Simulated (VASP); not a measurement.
# Si4B (P-62m) in VASP: relaxation of cell and atoms with PBE

Aim: the relaxation of cell and atoms of Si4B with PBE.

Everything below comes from runs of VASP 6.6.1. Logs are shortened: lines on timing, memory, paths and dates and some standing lists are left out, and cuts for length are marked.

## 1. The cell of the first run

It takes space group P-62m (No. 189, hexagonal). Conventional cell: a = 4.364 Å, b = 4.364 Å, c = 4.956 Å, α = 90.00°, β = 90.00°, γ = 120.00°. Within 2.8 Å of Si (site symmetry m2m) lie 2 B at 2.08 to 2.29 Å and 4 Si at 2.19 Å. Si (site symmetry -62m) has 2 B at 2.48 Å and 12 Si at 3.23 to 3.37 Å within 3.4 Å. Within 2.8 Å of B (site symmetry -62m) lie 8 Si at 2.08 to 2.48 Å.

The cell was generated, and may not be a known phase.

## 2. Relaxation of cell and atoms, PBE

Contents of INCAR:

```
SYSTEM = Si4B
PREC = Accurate ; ENCUT = 500
EDIFF = 1E-7 ; ISMEAR = 0
SIGMA = 0.2 ; LREAL = .FALSE.
LASPH = .TRUE. ; NELM = 120
ALGO = Normal ; ISIF = 3
LWAVE = .FALSE. ; LCHARG = .FALSE.
GGA = PE ; IBRION = 2
NSW = 36 ; EDIFFG = -0.08
GGA_COMPAT = .FALSE. ; NELMIN = 4
```

Contents of KPOINTS:

```
Automatic mesh
0
G
  4 4 3
  0 0 0
```

Contents of POSCAR:

```
Si4B
1.0
    4.3640885200      0.0000000000      0.0000000000
   -2.1820442600      3.7794115200      0.0000000000
    0.0000000000      0.0000000000      4.9557000300
Si B
4 1
Direct
    0.4762497000      0.0000000000      0.0000000000
    0.0000000000      0.4762497000      0.0000000000
    0.5237503000      0.5237503000      0.0000000000
    0.0000000000      0.0000000000      0.5000000000
    0.0000000000      0.0000000000      0.0000000000
```

Potentials or basis: VASP PAW PBE potentials, release 64 (Si, B).

Command:

```console
> cat potpaw_PBE.64/Si/POTCAR potpaw_PBE.64/B/POTCAR > POTCAR
> mpirun -np 1 vasp_std > vasp.out
```

OUTCAR:

```text
SYSTEM = Si4B
   PREC = Accurate
   ENCUT = 500
   EDIFF = 1E-7
   ISMEAR = 0
   LREAL = .FALSE.
   LASPH = .TRUE.
   NELM = 120
   ISIF = 3
   GGA = PE
   IBRION = 2
   NSW = 36
   EDIFFG = -0.08
   NELMIN = 4

 ion  position               nearest neighbor table
   1  0.476  0.000  0.000-   5 2.08   3 2.19   2 2.19   2 2.19   3 2.19   5 2.29
   2  0.000  0.476  0.000-   5 2.08   1 2.19   1 2.19   3 2.19   3 2.19   5 2.29
   3  0.524  0.524  0.000-   5 2.08   1 2.19   1 2.19   2 2.19   2 2.19   5 2.29
   4  0.000  0.000  0.500-   5 2.48   5 2.48
   5  0.000  0.000  0.000-   2 2.08   3 2.08   1 2.08   3 2.29   2 2.29   1 2.29   4 2.48   4 2.48

  LATTYP: Found a hexagonal cell.
 ALAT       =     4.3640885200
 C/A-ratio  =     1.1355635907

  Lattice vectors:

 A1 = (   4.3640885200,   0.0000000000,   0.0000000000)
 A2 = (  -2.1820442600,   3.7794115200,   0.0000000000)
 A3 = (   0.0000000000,   0.0000000000,   4.9557000300)

Analysis of symmetry for initial positions (statically):
=====================================================================
 Subroutine PRICEL returns:
 Original cell was already a primitive cell.

 Routine SETGRP: Setting up the symmetry group for a
 hexagonal supercell.

 Subroutine GETGRP returns: Found 12 space group operations
 (whereof 12 operations were pure point group operations)
 out of a pool of 24 trial point group operations.

The static configuration has the point symmetry D_3h.

Analysis of symmetry for dynamics (positions and initial velocities):
=====================================================================
 Subroutine PRICEL returns:
 Original cell was already a primitive cell.

 Routine SETGRP: Setting up the symmetry group for a
 hexagonal supercell.

 Subroutine GETGRP returns: Found 12 space group operations
 (whereof 12 operations were pure point group operations)
 out of a pool of 24 trial point group operations.

The dynamic configuration has the point symmetry D_3h.

 Subroutine INISYM returns: Found 12 space group operations
 (whereof 12 operations are pure point group operations),
 and found     1 'primitive' translations

----------------------------------------------------------------------------------------

                                     Primitive cell

  volume of cell :      81.7378

  direct lattice vectors                    reciprocal lattice vectors
     4.364088520  0.000000000  0.000000000     0.229142923  0.132295728  0.000000000
    -2.182044260  3.779411520  0.000000000     0.000000000  0.264591457  0.000000000
     0.000000000  0.000000000  4.955700030     0.000000000  0.000000000  0.201787839

  length of vectors
     4.364088520  4.364088518  4.955700030     0.264591457  0.264591457  0.201787839

  position of ions in fractional coordinates (direct lattice)
     0.476249700  0.000000000  0.000000000
     0.000000000  0.476249700  0.000000000
     0.523750300  0.523750300  0.000000000
     0.000000000  0.000000000  0.500000000
     0.000000000  0.000000000  0.000000000

  ion indices of the primitive-cell ions
   primitive index   ion index
                 1           1
                 2           2
                 3           3
                 4           4
                 5           5

----------------------------------------------------------------------------------------

 KPOINTS: Automatic mesh

Automatic generation of k-mesh.
 Grid dimensions read from file:
 generate k-points for:    4    4    3

 Generating k-lattice:

  Cartesian coordinates                     Fractional coordinates (reciprocal lattice)
     0.057285731  0.033073932  0.000000000     0.250000000  0.000000000  0.000000000
     0.000000000  0.066147864  0.000000000     0.000000000  0.250000000  0.000000000
     0.000000000  0.000000000  0.067262613     0.000000000  0.000000000  0.333333333

  Length of vectors
     0.066147864  0.066147864  0.067262613

  Shift w.r.t. Gamma in fractional coordinates (k-lattice)
     0.000000000  0.000000000  0.000000000

 Subroutine IBZKPT returns following result:
 ===========================================

 Found      8 irreducible k-points:

 Following reciprocal coordinates:
            Coordinates               Weight
  0.000000  0.000000  0.000000      1.000000
  0.250000 -0.000000  0.000000      6.000000
  0.500000 -0.000000  0.000000      3.000000
  0.250000  0.250000  0.000000      6.000000
  0.000000  0.000000  0.333333      2.000000
  0.250000 -0.000000  0.333333     12.000000
  0.500000 -0.000000  0.333333      6.000000
  0.250000  0.250000  0.333333     12.000000
   k-points           NKPTS =      8   k-points in BZ     NKDIM =      8   number of bands    NBANDS=     13
   number of dos      NEDOS =    301   number of ions     NIONS =      5
   total plane-waves  NPLWV =  36864
   dimension x,y,z NGX =    32 NGY =   32 NGZ =   36
   dimension x,y,z NGXF=    64 NGYF=   64 NGZF=   72
   ions per type =               4   1
   NGX,Y,Z   is equivalent  to a cutoff of  12.19, 12.19, 12.08 a.u.
   NGXF,Y,Z  is equivalent  to a cutoff of  24.38, 24.38, 24.15 a.u.
 SYSTEM =  Si4B
   PREC   = accura    normal or accurate (medium, high low for compatibility)
   ISTART =      0    job   : 0-new  1-cont  2-samecut
   ICHARG =      2    charge: 1-file 2-atom 10-const
   ISPIN  =      1    spin polarized calculation?
   LNONCOLLINEAR =      F non collinear calculations
   LSORBIT =      F    spin-orbit coupling
   LASPH  =      T    aspherical Exc in radial PAW
   ENCUT  =  500.0 eV  36.75 Ry    6.06 a.u.   7.96  7.96  9.04*2*pi/ulx,y,z
   NELM   =    120;   NELMIN=  4; NELMDL= -5     # of ELM steps
   EDIFF  = 0.1E-06   stopping-criterion for ELM
   LREAL  =      F    real-space projection
   EDIFFG = -.8E-01   stopping-criterion for IOM
   NSW    =     36    number of steps for IOM
   IBRION =      2    ionic relax: 0-MD 1-quasi-New 2-CG
   NFREE  =      1    steps in history (QN), initial steepest desc. (CG)
   ISIF   =      3    stress and relaxation
   ISYM   =      2    0-nonsym 1-usesym 2-fastsym
   POTIM  = 0.5000    time-step for ionic-motion
   TEBEG  =    0.0;   TEEND  =   0.0 temperature during run
   PSTRESS=    0.0 pullay stress
   NELECT =      19.0000    total number of electrons
   NUPDOWN=      -1.0000    fix difference up-down
   EMIN   =  10.00;   EMAX   =-10.00  energy-range for DOS
   EFERMI =   0.00;   METHOD = LEGACY
   ISMEAR =     0;   SIGMA  =   0.20  broadening in eV -4-tet -1-fermi 0-gaus
   EFERMI_NEDOS =   21; number of points for ismear=-14 and -15
   IALGO  =     38    algorithm
   IMIX   =      4    mixing-type and parameters
     AMIX     =   0.40;   BMIX     =  1.00
     AMIX_MAG =   1.60;   BMIX_MAG =  1.00
  volume/ion in A,a.u.               =      16.35       110.32
  Fermi-wavevector in a.u.,A,eV,Ry     =   1.006588  1.902176 13.785689  1.013220
  Thomas-Fermi vector in A             =   2.139340
   LORBIT       =      0    0 simple, 1 ext, 2 COOP (PROOUT), +10 PAW based schemes
   GGA     = PE    functional components
   LHFCALC =     F    Hartree Fock is set to
   AEXX    =    0.0000 exact exchange contribution
   IVDW    =     0    specifies the selected vdW correction
   LEPSILON=     F    determine dielectric tensor
   LRPA    =     F    only Hartree local field effects (RPA)
 conjugate gradient relaxation of ions
 non-spin polarized calculation
 Gauss-broadening in eV      SIGMA  =   0.20
  energy-cutoff  :      500.00
  volume of cell :       81.74
 maximum number of plane-waves:      2082
 NGX is ok and might be reduce to    32

--------------------------------------- Ionic step        1  -------------------------------------------

 number of electron      18.9999999 magnetization

 Free energy of the ion-electron system (eV)
  ---------------------------------------------------
  ext. energy  EPLUGINS =         0.00000000
  ---------------------------------------------------
  free energy    TOTEN  =       -21.37671980 eV

  energy without entropy =      -21.30949691  energy(sigma->0) =      -21.34310835

------------------------ aborting loop because EDIFF is reached ----------------------------------------

  FORCE on cell =-STRESS in cart. coord.  units (eV):
  Direction    XX          YY          ZZ          XY          YZ          ZX
  --------------------------------------------------------------------------------------
  -------------------------------------------------------------------------------------
  Total       12.0042240     12.0042240     -1.5316201      0.0000000     -0.0000000      0.0000000
  in kB      235.3000019    235.3000016    -30.0219494      0.0000000     -0.0000000      0.0000000
  external PRESSURE =     146.8593514 kB  Pullay stress =       0.0000000 kB
[... 98 lines left out ...]
  FREE ENERGIE OF THE ION-ELECTRON SYSTEM (eV)
  ---------------------------------------------------
  free  energy   TOTEN  =       -22.1727936398 eV

  energy  without entropy=      -22.1064765673  energy(sigma->0) =      -22.13963510

 E-fermi :   6.9636     XC(G=0): -10.1212

 val. band max:        6.7959113630   @ k =   0.2500   0.2500   0.0000
 cond. band min:       6.9729524478   @ k =   0.5000  -0.0000   0.3333
 fundamental gap:      0.1770410848
 Fermi energy:         6.9636402706

 k-point     1 :       0.0000    0.0000    0.0000
  band No.  band energies     occupation
      1      -6.8119      2.00000
      2      -0.4232      2.00000
      3       0.0763      2.00000
      4       0.0763      2.00000
      5       1.2966      2.00000
      6       2.2747      2.00000
      7       2.7386      2.00000
      8       2.7386      2.00000
      9       5.0409      2.00000
     10       7.8408      0.00000
     11      10.1094      0.00000
     12      10.3362      0.00000
     13      10.3362      0.00000
[... 98 lines left out ...]
  band No.  band energies     occupation
      1      -5.0220      2.00000
      2      -2.8095      2.00000
      3      -1.9300      2.00000
      4      -1.4574      2.00000
      5       2.7126      2.00000
      6       3.1076      2.00000
      7       3.4057      2.00000
      8       4.2252      2.00000
      9       6.1690      2.00000
     10       8.3598      0.00000
     11       8.5156      0.00000
     12       9.1482      0.00000
     13       9.4516      0.00000

[... ionic steps 4 to 15 ...]

--------------------------------------- Ionic step       16  -------------------------------------------

 number of electron      18.9999999 magnetization

------------------------ aborting loop because EDIFF is reached ----------------------------------------
[... 73 lines left out ...]
--------------------------------------- Ionic step       18  -------------------------------------------

 number of electron      18.9999997 magnetization

 Free energy of the ion-electron system (eV)
  ---------------------------------------------------
  ext. energy  EPLUGINS =         0.00000000
  ---------------------------------------------------
  free energy    TOTEN  =       -24.23509152 eV

  energy without entropy =      -24.17213396  energy(sigma->0) =      -24.20361274

 E-fermi :   6.2229     XC(G=0):  -9.7863

 val. band max:        6.0653375257   @ k =   0.5000  -0.0000   0.3333
 cond. band min:       6.2296423189   @ k =   0.2500   0.2500   0.0000
 fundamental gap:      0.1643047932
 Fermi energy:         6.2228994113

 k-point     1 :       0.0000    0.0000    0.0000
  band No.  band energies     occupation
      1      -7.1141      2.00000
      2      -1.0890      2.00000
      3      -0.6704      2.00000
      4      -0.6704      2.00000
      5       0.6911      2.00000
      6       2.0734      2.00000
      7       2.0922      2.00000
      8       2.0922      2.00000
      9       4.2299      2.00000
     10       7.1772      0.00000
     11       8.9856      0.00000
     12       9.3272      0.00000
     13       9.3272      0.00000
[... 142 lines left out ...]
  FREE ENERGIE OF THE ION-ELECTRON SYSTEM (eV)
  ---------------------------------------------------
  free  energy   TOTEN  =       -24.2350915164 eV

  energy  without entropy=      -24.1721339621  energy(sigma->0) =      -24.20361274

 reached required accuracy - stopping structural energy minimisation
```

Wall time 1.9 min (1 thread of Intel Xeon (Emerald Rapids), shared host); peak memory 0.18 GiB.

What came out:

```
Free energy                           : -24.2351 eV
Relaxed volume                        : 17.46 Å³/atom
Relaxed cell                          : a = 5.091 Å, b = 5.091 Å, c = 3.889 Å, α = 90.00°, β = 90.00°, γ = 120.00°
Space group after relaxing (to 0.1 Å) : P-62m (No. 189)
Energy gained by relaxing             : 571.7 meV/atom
Ionic steps                           : 18
Pressure after relaxing               : 0.1 GPa
Largest force after relaxing          : 0.010 eV/Å
Band gap on the k mesh                : zero (an odd number of electrons rules out a gap without spin polarisation)
```

Forces in eV/Å, atoms in the order of the input:
```
Si   0.010  0.000  0.000
Si  -0.005  0.009  0.000
Si  -0.005 -0.009  0.000
Si   0.000  0.000  0.000
B    0.000  0.000  0.000
```

Step by step:
```tsv
step	energy change (eV)	largest force (eV/Å)	pressure (GPa)	volume (Å³)
1	0.0000	0.2815	14.69	81.74
2	-0.6886	0.6684	-6.10	100.26
3	-0.7961	0.5762	-1.39	93.77
4	-0.7964	0.5821	-1.71	94.14
5	-0.9045	0.6566	-1.28	92.38
6	-1.4389	0.6951	0.37	87.01
7	-2.5112	0.0706	10.26	75.86
8	-2.5203	0.2232	6.56	78.19
9	-2.5395	0.0786	8.24	77.02
10	-2.5684	0.0249	8.47	77.01
11	-2.5896	0.0656	9.14	76.97
12	-2.6357	0.0119	8.03	77.82
13	-2.7415	0.1356	4.93	80.39
14	-2.8228	0.4048	-0.01	85.71
15	-2.8229	0.4151	-0.17	85.94
16	-2.8290	0.3802	-0.15	86.07
17	-2.8442	0.2650	-0.07	86.47
18	-2.8584	0.0101	0.06	87.28
```

Final structure:
```yaml
crystal:
  lattice:
    - [5.09095, 0.00000, 0.00000]
    - [-2.54547, 4.40889, 0.00000]
    - [0.00000, 0.00000, 3.88850]
  atoms:
    - { symbol: Si, position: [0.40302, 0.00000, 0.00000] }
    - { symbol: Si, position: [0.00000, 0.40302, 0.00000] }
    - { symbol: Si, position: [0.59698, 0.59698, 0.00000] }
    - { symbol: Si, position: [0.00000, 0.00000, 0.50000] }
    - { symbol: B, position: [0.00000, 0.00000, 0.00000] }
```

Caveat: the k points lie up to 0.54 Å⁻¹ apart in the final cell, too coarse for converged energies and pressures of a metal; a cell axis changed by over 15 % at a fixed basis, so the end point is rough; an odd number of electrons without spin polarisation forces a metal; a magnetic or distorted state may lie lower.

The gap in the log of VASP goes by the Fermi energy; the results here count the filled bands.